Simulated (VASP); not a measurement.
# MnO2 (P4_2/mnm) in VASP: single point with LDA+U

Aim: the single point of MnO2 with LDA+U.

Everything below comes from runs of VASP 6.6.1. Logs are shortened: lines on timing, memory, paths and dates and some standing lists are left out, and cuts for length are marked.

### 1 The cell of the first run

The structure is tetragonal, space group P4_2/mnm (No. 136). The conventional cell has a = 4.396 Å, b = 4.396 Å, c = 2.871 Å, α = 90.00°, β = 90.00°, γ = 90.00°. Mn (site symmetry mmm) has 6 O at 1.88 to 1.89 Å within 2.5 Å. Within 2.5 Å of O (site symmetry m2m) lie 3 Mn at 1.88 to 1.89 Å and 1 O at 2.46 Å.

### 2 Single point, LDA+U

Contents of INCAR:

```
SYSTEM = MnO2
PREC     = Accurate       ! precision mode
ENCUT    = 520            ! plane-wave cutoff, eV
EDIFF    = 1E-7           ! SCF threshold, eV
ISMEAR   = 0              ! smearing method
SIGMA    = 0.05           ! smearing width, eV
LREAL    = .FALSE.        ! projectors in reciprocal space
LASPH    = .TRUE.         ! aspherical terms in the spheres
NELM     = 150            ! most SCF steps
ALGO     = Normal         ! electronic algorithm
ISIF     = 2              ! what is computed and relaxed
LWAVE    = .FALSE.        ! write WAVECAR
LCHARG   = .FALSE.        ! write CHGCAR
LMAXMIX  = 4              ! l up to which the mixer works
LDAU     = .TRUE.         ! DFT+U
LDAUTYPE = 2            
LDAUL    = 2 -1           ! shell
LDAUU    = 4 0            ! U, eV
LDAUJ    = 0 0          
LDAUPRINT= 1            
NBANDS   = 34             ! bands
```

Contents of KPOINTS:

```
regular mesh
0
G
  4 4 7
  0 0 0
```

Contents of POSCAR:

```
MnO2
1.0
    4.3959987700      0.0000000000      0.0000000000
    0.0000000000      4.3959987700      0.0000000000
    0.0000000000      0.0000000000      2.8709991900
Mn O
2 4
Direct
    0.0000000000      0.0000000000      0.0000000000
    0.5000000000      0.5000000000      0.5000000000
    0.3020000000      0.3020000000      0.0000000000
    0.1980000000      0.8020000000      0.5000000000
    0.6980000000      0.6980000000      0.0000000000
    0.8020000000      0.1980000000      0.5000000000
```

Potentials or basis: VASP PAW LDA potentials, release 64 (Mn_pv, O).

Launch:

```sh
cat potpaw_LDA.64/Mn_pv/POTCAR potpaw_LDA.64/O/POTCAR > POTCAR
mpirun -np 1 vasp_std > vasp.out
```

OUTCAR:

```text
SYSTEM = MnO2
   PREC = Accurate
   ENCUT = 520
   EDIFF = 1E-7
   ISMEAR = 0
   LREAL = .FALSE.
   LASPH = .TRUE.
   NELM = 150
   ISIF = 2

 ion  position               nearest neighbor table
   1  0.000  0.000  0.000-   3 1.88   5 1.88   4 1.89   6 1.89   4 1.89   6 1.89
   2  0.500  0.500  0.500-   4 1.88   6 1.88   5 1.89   3 1.89   3 1.89   5 1.89
   3  0.302  0.302  0.000-   1 1.88   2 1.89   2 1.89
   4  0.198  0.802  0.500-   2 1.88   1 1.89   1 1.89
   5  0.698  0.698  0.000-   1 1.88   2 1.89   2 1.89
   6  0.802  0.198  0.500-   2 1.88   1 1.89   1 1.89

  LATTYP: Found a simple tetragonal cell.
 ALAT       =     4.3959987700
 C/A-ratio  =     0.6530937200

  Lattice vectors:

 A1 = (   4.3959987700,   0.0000000000,   0.0000000000)
 A2 = (   0.0000000000,   4.3959987700,   0.0000000000)
 A3 = (   0.0000000000,   0.0000000000,   2.8709991900)

Analysis of symmetry for initial positions (statically):
=====================================================================
 Subroutine PRICEL returns:
 Original cell was already a primitive cell.

 Routine SETGRP: Setting up the symmetry group for a
 simple tetragonal supercell.

 Subroutine GETGRP returns: Found 16 space group operations
 (whereof  8 operations were pure point group operations)
 out of a pool of 16 trial point group operations.

The static configuration has the point symmetry D_2h.
 The point group associated with its full space group is D_4h.

Analysis of symmetry for dynamics (positions and initial velocities):
=====================================================================
 Subroutine PRICEL returns:
 Original cell was already a primitive cell.

 Routine SETGRP: Setting up the symmetry group for a
 simple tetragonal supercell.

 Subroutine GETGRP returns: Found 16 space group operations
 (whereof  8 operations were pure point group operations)
 out of a pool of 16 trial point group operations.
[... 193 lines left out ...]
 -0.2223  0.0000  0.7793  0.0000  0.0000
  0.0000 -0.0509  0.0000  0.3879  0.0000
 -0.0000  0.0000  0.0000  0.0000  0.4191

spin component  2

  0.5517  0.0000 -0.2223  0.0000 -0.0000
  0.0000  0.3879  0.0000 -0.0509  0.0000
 -0.2223  0.0000  0.7793  0.0000  0.0000
  0.0000 -0.0509  0.0000  0.3879  0.0000
 -0.0000  0.0000  0.0000  0.0000  0.4191

 occupancies and eigenvectors

  o =  0.3370  v = -0.0000  0.7071 -0.0000  0.7071 -0.0000  0.0000  0.0000  0.0000  0.0000  0.0000      0.0000  0.0000  0.0000  0.0000  0.0000  0.0000  0.0000  0.0000  0.0000  0.0000
  o =  0.3370  v =  0.0000  0.0000  0.0000  0.0000  0.0000 -0.0000  0.7071 -0.0000  0.7071 -0.0000      0.0000  0.0000  0.0000  0.0000  0.0000  0.0000  0.0000  0.0000  0.0000  0.0000
  o =  0.4158  v =  0.0000  0.0000  0.0000  0.0000  0.0000 -0.8531  0.0000 -0.5217 -0.0000  0.0000      0.0000  0.0000  0.0000  0.0000  0.0000  0.0000  0.0000  0.0000  0.0000  0.0000
  o =  0.4158  v = -0.8531  0.0000 -0.5217 -0.0000  0.0000  0.0000  0.0000  0.0000  0.0000  0.0000      0.0000  0.0000  0.0000  0.0000  0.0000  0.0000  0.0000  0.0000  0.0000  0.0000
  o =  0.4191  v =  0.0000 -0.0000  0.0000  0.0000  1.0000  0.0000  0.0000  0.0000  0.0000  0.0000      0.0000  0.0000  0.0000  0.0000  0.0000  0.0000  0.0000  0.0000  0.0000  0.0000
  o =  0.4191  v =  0.0000  0.0000  0.0000  0.0000  0.0000  0.0000 -0.0000  0.0000  0.0000  1.0000      0.0000  0.0000  0.0000  0.0000  0.0000  0.0000  0.0000  0.0000  0.0000  0.0000
  o =  0.4388  v = -0.0000 -0.7071 -0.0000  0.7071 -0.0000  0.0000  0.0000  0.0000  0.0000  0.0000      0.0000  0.0000  0.0000  0.0000  0.0000  0.0000  0.0000  0.0000  0.0000  0.0000
  o =  0.4388  v =  0.0000  0.0000  0.0000  0.0000  0.0000 -0.0000 -0.7071 -0.0000  0.7071 -0.0000      0.0000  0.0000  0.0000  0.0000  0.0000  0.0000  0.0000  0.0000  0.0000  0.0000
  o =  0.9152  v = -0.5217  0.0000  0.8531 -0.0000  0.0000  0.0000  0.0000  0.0000  0.0000  0.0000      0.0000  0.0000  0.0000  0.0000  0.0000  0.0000  0.0000  0.0000  0.0000  0.0000
  o =  0.9152  v =  0.0000  0.0000  0.0000  0.0000  0.0000 -0.5217  0.0000  0.8531 -0.0000  0.0000      0.0000  0.0000  0.0000  0.0000  0.0000  0.0000  0.0000  0.0000  0.0000  0.0000

 number of electron      49.9999995 magnetization

 Free energy of the ion-electron system (eV)
  ---------------------------------------------------
  ext. energy  EPLUGINS =         0.00000000
  ---------------------------------------------------
  free energy    TOTEN  =       -43.09035962 eV

  energy without entropy =      -43.07960275  energy(sigma->0) =      -43.08498119

 E-fermi :   4.8477     XC(G=0): -12.6428

 val. band max:        4.8165285984   @ k =   0.5000   0.2500   0.0000
 cond. band min:       4.8493666135   @ k =   0.5000   0.0000   0.2857
 fundamental gap:      0.0328380151
 Fermi energy:         4.8477192981

 k-point     1 :       0.0000    0.0000    0.0000
  band No.  band energies     occupation
      1     -44.1078      2.00000
      2     -44.1078      2.00000
      3     -42.9406      2.00000
      4     -42.9307      2.00000
      5     -42.8839      2.00000
      6     -42.8839      2.00000
[... 877 lines left out ...]
     33      16.4947      0.00000
     34      16.4947      0.00000

------------------------ aborting loop because EDIFF is reached ----------------------------------------

  FORCE on cell =-STRESS in cart. coord.  units (eV):
  Direction    XX          YY          ZZ          XY          YZ          ZX
  --------------------------------------------------------------------------------------
  -------------------------------------------------------------------------------------
  Total       -7.0987090     -7.0987090     -4.8819950      0.0000000      0.0000000      0.0000000
  in kB     -204.9942879   -204.9942879   -140.9807177      0.0000000      0.0000000      0.0000000
  external PRESSURE =    -183.6564312 kB  Pullay stress =       0.0000000 kB

 VOLUME and BASIS-vectors are now :
 -----------------------------------------------------------------------------
  energy-cutoff  :      520.00
  volume of cell :       55.48
      direct lattice vectors                 reciprocal lattice vectors
     4.395998770  0.000000000  0.000000000     0.227479590  0.000000000  0.000000000
     0.000000000  4.395998770  0.000000000     0.000000000  0.227479590  0.000000000
     0.000000000  0.000000000  2.870999190     0.000000000  0.000000000  0.348310791

 POSITION                                       TOTAL-FORCE (eV/Angst)
 -----------------------------------------------------------------------------------
      0.00000      0.00000      0.00000         0.000000     -0.000000      0.000000
      2.19800      2.19800      1.43550         0.000000     -0.000000      0.000000
      1.32759      1.32759      0.00000        -0.179473     -0.179473     -0.000000
      0.87041      3.52559      1.43550         0.179473     -0.179473     -0.000000
      3.06841      3.06841      0.00000         0.179473      0.179473      0.000000
      3.52559      0.87041      1.43550        -0.179473      0.179473      0.000000
 -----------------------------------------------------------------------------------
    total drift:                                0.000000      0.000000      0.000000

  FREE ENERGIE OF THE ION-ELECTRON SYSTEM (eV)
  ---------------------------------------------------
  free  energy   TOTEN  =       -43.0903596228 eV

  energy  without entropy=      -43.0796027473  energy(sigma->0) =      -43.08498119
```

OSZICAR:

```text
N       E                     dE             d eps       ncg     rms          rms(c)
DAV:   1     0.631437213365E+03    0.63144E+03   -0.28092E+04  1672   0.178E+03
DAV:   2     0.120039354285E+01   -0.63024E+03   -0.57827E+03  1784   0.513E+02
DAV:   3    -0.566146426322E+02   -0.57815E+02   -0.56269E+02  1720   0.166E+02
[... 18 lines left out ...]
DAV:  22    -0.430903361066E+02    0.64258E-05   -0.12507E-03  2170   0.179E-01    0.285E-02
DAV:  23    -0.430903569957E+02   -0.20889E-04   -0.73052E-05  1678   0.660E-02    0.242E-02
DAV:  24    -0.430903591034E+02   -0.21077E-05   -0.40804E-05  2192   0.383E-02    0.657E-03
DAV:  25    -0.430903594431E+02   -0.33965E-06   -0.58625E-06  1682   0.147E-02    0.350E-03
DAV:  26    -0.430903596004E+02   -0.15735E-06   -0.93977E-07  1344   0.489E-03    0.218E-03
DAV:  27    -0.430903596228E+02   -0.22327E-07   -0.13668E-07   968   0.250E-03
   1 F= -.43090360E+02 E0= -.43084981E+02  d E =-.107569E-01
```

stdout:

```text
POSCAR found type information on POSCAR MnO
 POSCAR found :  2 types and       6 ions
 scaLAPACK will be used
 LDA part: xc-table for (Slater(with rela. corr.)+CA(PZ))
 , standard interpolation
 POSCAR, INCAR and KPOINTS ok, starting setup
 FFT: planning ... GRIDC
 FFT: planning ... GRID_SOFT
 FFT: planning ... GRID
 WAVECAR not read
 entering main loop
```

Wall time 26 s (1 thread of Intel Xeon 6975P-C (Granite Rapids), shared host); peak memory 0.17 GiB.

Results:

```
Free energy            : -43.0904 eV
Pressure               : -18.4 GPa
Largest force          : 0.254 eV/Å
Band gap on the k mesh : zero (band 25 reaches 5.17 eV, above the bottom of band 26 at 4.31 eV)
```

Forces in eV/Å, atoms in the order of the input:
```
Mn   0.000  0.000  0.000
Mn   0.000  0.000  0.000
O   -0.179 -0.179  0.000
O    0.179 -0.179  0.000
O    0.179  0.179  0.000
O   -0.179  0.179  0.000
```

Stress tensor (GPa, compression positive):
```
-20.50   0.00   0.00
  0.00 -20.50   0.00
  0.00   0.00 -14.10
```

Levels at points of the mesh, in eV from the Fermi level:
```csv
k point,band 22,band 23,band 24,band 25,band 26,band 27,band 28,band 29
"(0.00, 0.00, 0.00)",-1.09,-1.09,-0.76,-0.38,-0.38,-0.28,1.21,1.68
"(0.50, 0.00, 0.00)",-1.53,-0.83,-0.83,0.26,0.26,0.87,0.87,3.28
"(0.50, 0.50, 0.00)",-2.07,-1.50,-1.50,-0.36,-0.36,1.34,1.34,2.71
```

Eigenvalues of the final occupation matrices:
```tsv
site	spin	trace	eigenvalues
site 1 d	1	2.53	0.34 0.42 0.42 0.44 0.92
site 1 d	2	2.53	0.34 0.42 0.42 0.44 0.92
site 2 d	1	2.53	0.34 0.42 0.42 0.44 0.92
site 2 d	2	2.53	0.34 0.42 0.42 0.44 0.92
```

Caveat: the run has no spin polarisation; U without spin polarisation on a metal has little footing.
